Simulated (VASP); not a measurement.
# Rb3Na (Fm-3m) in VASP: single point with LDA

Aim: the single point of Rb3Na with LDA.

All numbers are computed with VASP 6.6.1; they aren't measurements. Logs are shortened: lines on timing, memory, paths and dates and some standing lists are left out, and cuts for length are marked.

## Step 1: The cell of the first run

The structure is cubic, space group Fm-3m (No. 225). Conventional cell: a = 10.672 Å, b = 10.672 Å, c = 10.672 Å, α = 90.00°, β = 90.00°, γ = 90.00°.

## Step 2: Single point, LDA

Input file INCAR:

```
PREC = Accurate
ENCUT = 500
EDIFF = 1E-6
ISMEAR = 0
SIGMA = 0.05
LREAL = F
LASPH = T
NELM = 120
ALGO = Normal
ISIF = 2
LWAVE = F
LCHARG = F
GGA = CA
NBANDS = 25
GGA_COMPAT = F
```

Input file KPOINTS:

```
Automatic mesh
0
Gamma
  6 6 6
```

Input file POSCAR:

```
Rb3Na
1.0
    0.0000000000      5.3358184700      5.3358184700
    5.3358184700      0.0000000000      5.3358184700
    5.3358184700      5.3358184700      0.0000000000
Rb Na
3 1
Direct
    0.2500000000      0.2500000000      0.2500000000
    0.7500000000      0.7500000000      0.7500000000
    0.5000000000      0.5000000000      0.5000000000
    0.0000000000      0.0000000000      0.0000000000
```

Potentials or basis: VASP PAW LDA potentials, release 64 (Rb_sv, Na_pv).

On the command line:

```console
cat potpaw_LDA.64/Rb_sv/POTCAR potpaw_LDA.64/Na_pv/POTCAR > POTCAR
mpirun -np 1 vasp_std > vasp.out
```

OUTCAR:

```text
PREC = Accurate
   ENCUT = 500
   EDIFF = 1E-6
   ISMEAR = 0
   LREAL = F
   LASPH = T
   NELM = 120
   ISIF = 2
   GGA = CA

 ion  position               nearest neighbor table
   1  0.250  0.250  0.250-   3 4.62   3 4.62   3 4.62   3 4.62   2 5.34   2 5.34   2 5.34   2 5.34
                             2 5.34   2 5.34
   2  0.750  0.750  0.750-   3 4.62   3 4.62   3 4.62   3 4.62   1 5.34   1 5.34   1 5.34   1 5.34
                             1 5.34   1 5.34
   3  0.500  0.500  0.500-   1 4.62   1 4.62   1 4.62   1 4.62   2 4.62   2 4.62   2 4.62   2 4.62

   4  0.000  0.000  0.000-

  LATTYP: Found a face centered cubic cell.
 ALAT       =    10.6716369400

  Lattice vectors:

 A1 = (   0.0000000000,   5.3358184700,   5.3358184700)
 A2 = (   5.3358184700,   0.0000000000,   5.3358184700)
 A3 = (   5.3358184700,   5.3358184700,   0.0000000000)

Analysis of symmetry for initial positions (statically):
=====================================================================
 Subroutine PRICEL returns:
 Original cell was already a primitive cell.

 Routine SETGRP: Setting up the symmetry group for a
 face centered cubic supercell.

 Subroutine GETGRP returns: Found 48 space group operations
 (whereof 48 operations were pure point group operations)
 out of a pool of 48 trial point group operations.

The static configuration has the point symmetry O_h .

Analysis of symmetry for dynamics (positions and initial velocities):
=====================================================================
 Subroutine PRICEL returns:
 Original cell was already a primitive cell.

 Routine SETGRP: Setting up the symmetry group for a
 face centered cubic supercell.

 Subroutine GETGRP returns: Found 48 space group operations
 (whereof 48 operations were pure point group operations)
 out of a pool of 48 trial point group operations.

The dynamic configuration has the point symmetry O_h .

 Subroutine INISYM returns: Found 48 space group operations
 (whereof 48 operations are pure point group operations),
 and found     1 'primitive' translations

----------------------------------------------------------------------------------------

                                     Primitive cell

  volume of cell :     303.8317

  direct lattice vectors                    reciprocal lattice vectors
     0.000000000  5.335818470  5.335818470    -0.093706336  0.093706336  0.093706336
     5.335818470  0.000000000  5.335818470     0.093706336 -0.093706336  0.093706336
     5.335818470  5.335818470  0.000000000     0.093706336  0.093706336 -0.093706336

  length of vectors
     7.545986847  7.545986847  7.545986847     0.162304135  0.162304135  0.162304135

  position of ions in fractional coordinates (direct lattice)
     0.250000000  0.250000000  0.250000000
     0.750000000  0.750000000  0.750000000
     0.500000000  0.500000000  0.500000000
     0.000000000  0.000000000  0.000000000

  ion indices of the primitive-cell ions
   primitive index   ion index
                 1           1
                 2           2
                 3           3
                 4           4

----------------------------------------------------------------------------------------

 KPOINTS: Automatic mesh

Automatic generation of k-mesh.
 Grid dimensions read from file:
 generate k-points for:    6    6    6

 Generating k-lattice:

  Cartesian coordinates                     Fractional coordinates (reciprocal lattice)
    -0.015617723  0.015617723  0.015617723     0.166666667  0.000000000  0.000000000
     0.015617723 -0.015617723  0.015617723     0.000000000  0.166666667  0.000000000
     0.015617723  0.015617723 -0.015617723     0.000000000  0.000000000  0.166666667

  Length of vectors
     0.027050689  0.027050689  0.027050689

  Shift w.r.t. Gamma in fractional coordinates (k-lattice)
     0.000000000  0.000000000  0.000000000

 Subroutine IBZKPT returns following result:
 ===========================================

 Found     16 irreducible k-points:

 Following reciprocal coordinates:
            Coordinates               Weight
  0.000000  0.000000  0.000000      1.000000
  0.166667  0.000000  0.000000      8.000000
  0.333333  0.000000  0.000000      8.000000
  0.500000  0.000000  0.000000      4.000000
  0.166667  0.166667  0.000000      6.000000
  0.333333  0.166667  0.000000     24.000000
[... 8 lines left out ...]
 -0.333333  0.333333  0.166667     24.000000
 -0.333333  0.500000  0.166667     12.000000
   k-points           NKPTS =     16   k-points in BZ     NKDIM =     16   number of bands    NBANDS=     25
   number of dos      NEDOS =    301   number of ions     NIONS =      4
   total plane-waves  NPLWV = 175616
   dimension x,y,z NGX =    56 NGY =   56 NGZ =   56
   dimension x,y,z NGXF=   112 NGYF=  112 NGZF=  112
   ions per type =               3   1
   NGX,Y,Z   is equivalent  to a cutoff of  12.34, 12.34, 12.34 a.u.
   NGXF,Y,Z  is equivalent  to a cutoff of  24.67, 24.67, 24.67 a.u.
 SYSTEM =  unknown system
   PREC   = accura    normal or accurate (medium, high low for compatibility)
   ISTART =      0    job   : 0-new  1-cont  2-samecut
   ICHARG =      2    charge: 1-file 2-atom 10-const
   ISPIN  =      1    spin polarized calculation?
   LNONCOLLINEAR =      F non collinear calculations
   LSORBIT =      F    spin-orbit coupling
   LASPH  =      T    aspherical Exc in radial PAW
   ENCUT  =  500.0 eV  36.75 Ry    6.06 a.u.  13.76 13.76 13.76*2*pi/ulx,y,z
   NELM   =    120;   NELMIN=  2; NELMDL= -5     # of ELM steps
   EDIFF  = 0.1E-05   stopping-criterion for ELM
   LREAL  =      F    real-space projection
   EDIFFG = 0.1E-04   stopping-criterion for IOM
   NSW    =      0    number of steps for IOM
   IBRION =     -1    ionic relax: 0-MD 1-quasi-New 2-CG
   NFREE  =      0    steps in history (QN), initial steepest desc. (CG)
   ISIF   =      2    stress and relaxation
   ISYM   =      2    0-nonsym 1-usesym 2-fastsym
   POTIM  = 0.5000    time-step for ionic-motion
   TEBEG  =    0.0;   TEEND  =   0.0 temperature during run
   PSTRESS=    0.0 pullay stress
   NELECT =      34.0000    total number of electrons
   NUPDOWN=      -1.0000    fix difference up-down
   EMIN   =  10.00;   EMAX   =-10.00  energy-range for DOS
   EFERMI =   0.00;   METHOD = LEGACY
   ISMEAR =     0;   SIGMA  =   0.05  broadening in eV -4-tet -1-fermi 0-gaus
   EFERMI_NEDOS =   21; number of points for ismear=-14 and -15
   IALGO  =     38    algorithm
   IMIX   =      4    mixing-type and parameters
     AMIX     =   0.40;   BMIX     =  1.00
     AMIX_MAG =   1.60;   BMIX_MAG =  1.00
  volume/ion in A,a.u.               =      75.96       512.59
  Fermi-wavevector in a.u.,A,eV,Ry     =   0.788903  1.490810  8.467823  0.622367
  Thomas-Fermi vector in A             =   1.893937
   LORBIT       =      0    0 simple, 1 ext, 2 COOP (PROOUT), +10 PAW based schemes
   GGA     = CA    functional components
   LHFCALC =     F    Hartree Fock is set to
   AEXX    =    0.0000 exact exchange contribution
   IVDW    =     0    specifies the selected vdW correction
   LEPSILON=     F    determine dielectric tensor
   LRPA    =     F    only Hartree local field effects (RPA)
 non-spin polarized calculation
 Gauss-broadening in eV      SIGMA  =   0.05
  energy-cutoff  :      500.00
  volume of cell :      303.83
 maximum number of plane-waves:      7768
   NGX = 27   NGY = 27   NGZ = 27

 number of electron      33.9999996 magnetization

 Free energy of the ion-electron system (eV)
  ---------------------------------------------------
  ext. energy  EPLUGINS =         0.00000000
  ---------------------------------------------------
  free energy    TOTEN  =        -4.44327355 eV

  energy without entropy =       -4.43676318  energy(sigma->0) =       -4.44001837

 E-fermi :  -0.1425     XC(G=0):  -5.8816

 val. band max:       -0.1664688060   @ k =   0.5000   0.3333   0.0000
 cond. band min:      -0.1085291999   @ k =  -0.3333   0.3333   0.1667
 fundamental gap:      0.0579396061
 Fermi energy:        -0.1425417333

 k-point     1 :       0.0000    0.0000    0.0000
  band No.  band energies     occupation
      1     -28.9668      2.00000
      2     -28.8667      2.00000
      3     -28.8654      2.00000
      4     -25.4002      2.00000
      5     -25.4002      2.00000
      6     -25.4002      2.00000
[... 17 lines left out ...]
     24       1.6594      0.00000
     25       1.8751      0.00000

 k-point     2 :       0.1667    0.0000    0.0000
  band No.  band energies     occupation
      1     -28.9667      2.00000
      2     -28.8667      2.00000
      3     -28.8655      2.00000
      4     -25.4002      2.00000
      5     -25.4002      2.00000
      6     -25.4002      2.00000
[... 17 lines left out ...]
     24       1.7634      0.00000
     25       2.4511      0.00000

 k-point     3 :       0.3333    0.0000    0.0000
  band No.  band energies     occupation
      1     -28.9666      2.00000
      2     -28.8665      2.00000
      3     -28.8658      2.00000
      4     -25.4002      2.00000
      5     -25.4002      2.00000
      6     -25.4002      2.00000
[... 17 lines left out ...]
     24       2.0382      0.00000
     25       2.0382      0.00000

 k-point     4 :       0.5000    0.0000    0.0000
  band No.  band energies     occupation
      1     -28.9665      2.00000
      2     -28.8663      2.00000
      3     -28.8661      2.00000
      4     -25.4002      2.00000
      5     -25.4002      2.00000
      6     -25.4002      2.00000
[... 17 lines left out ...]
     24       2.2770      0.00000
     25       2.2770      0.00000
[... 253 lines left out ...]
 k-point    14 :       0.5000    0.3333    0.1667
  band No.  band energies     occupation
      1     -28.9665      2.00000
      2     -28.8665      2.00000
      3     -28.8660      2.00000
      4     -25.4002      2.00000
      5     -25.4002      2.00000
      6     -25.4002      2.00000
[... 17 lines left out ...]
     24       2.3837      0.00000
     25       2.7553      0.00000

 k-point    15 :      -0.3333    0.3333    0.1667
  band No.  band energies     occupation
      1     -28.9664      2.00000
      2     -28.8663      2.00000
      3     -28.8662      2.00000
      4     -25.4002      2.00000
      5     -25.4002      2.00000
      6     -25.4002      2.00000
[... 17 lines left out ...]
     24       2.5656      0.00000
     25       2.6776      0.00000

 k-point    16 :      -0.3333    0.5000    0.1667
  band No.  band energies     occupation
      1     -28.9664      2.00000
      2     -28.8664      2.00000
      3     -28.8661      2.00000
      4     -25.4002      2.00000
      5     -25.4002      2.00000
      6     -25.4002      2.00000
[... 17 lines left out ...]
     24       2.6920      0.00000
     25       2.8776      0.00000

------------------------ aborting loop because EDIFF is reached ----------------------------------------

  FORCE on cell =-STRESS in cart. coord.  units (eV):
  Direction    XX          YY          ZZ          XY          YZ          ZX
  --------------------------------------------------------------------------------------
  -------------------------------------------------------------------------------------
  Total       -1.0119520     -1.0119520     -1.0119520      0.0000000      0.0000000      0.0000000
  in kB       -5.3362645     -5.3362645     -5.3362645      0.0000000      0.0000000      0.0000000
  external PRESSURE =      -5.3362645 kB  Pullay stress =       0.0000000 kB

 VOLUME and BASIS-vectors are now :
 -----------------------------------------------------------------------------
  energy-cutoff  :      500.00
  volume of cell :      303.83
      direct lattice vectors                 reciprocal lattice vectors
     0.000000000  5.335818470  5.335818470    -0.093706336  0.093706336  0.093706336
     5.335818470  0.000000000  5.335818470     0.093706336 -0.093706336  0.093706336
     5.335818470  5.335818470  0.000000000     0.093706336  0.093706336 -0.093706336

 POSITION                                       TOTAL-FORCE (eV/Angst)
 -----------------------------------------------------------------------------------
      2.66791      2.66791      2.66791         0.000000      0.000000      0.000000
      8.00373      8.00373      8.00373        -0.000000     -0.000000     -0.000000
      5.33582      5.33582      5.33582         0.000000      0.000000     -0.000000
      0.00000      0.00000      0.00000         0.000000      0.000000     -0.000000
 -----------------------------------------------------------------------------------
    total drift:                                0.000000      0.000000      0.000000

  FREE ENERGIE OF THE ION-ELECTRON SYSTEM (eV)
  ---------------------------------------------------
  free  energy   TOTEN  =        -4.4432735524 eV

  energy  without entropy=       -4.4367631835  energy(sigma->0) =       -4.44001837
```

Run time: 2.2 min. Hardware: 1 thread of Intel Xeon 8481C, shared host; peak memory 0.36 GiB.

Results:

```
Free energy            : -4.4433 eV
Pressure               : -0.5 GPa
Band gap on the k mesh : zero (bands 17 and 18 overlap by 1.52 eV)
```

The gap in the log of VASP goes by the Fermi energy; the results here count the filled bands.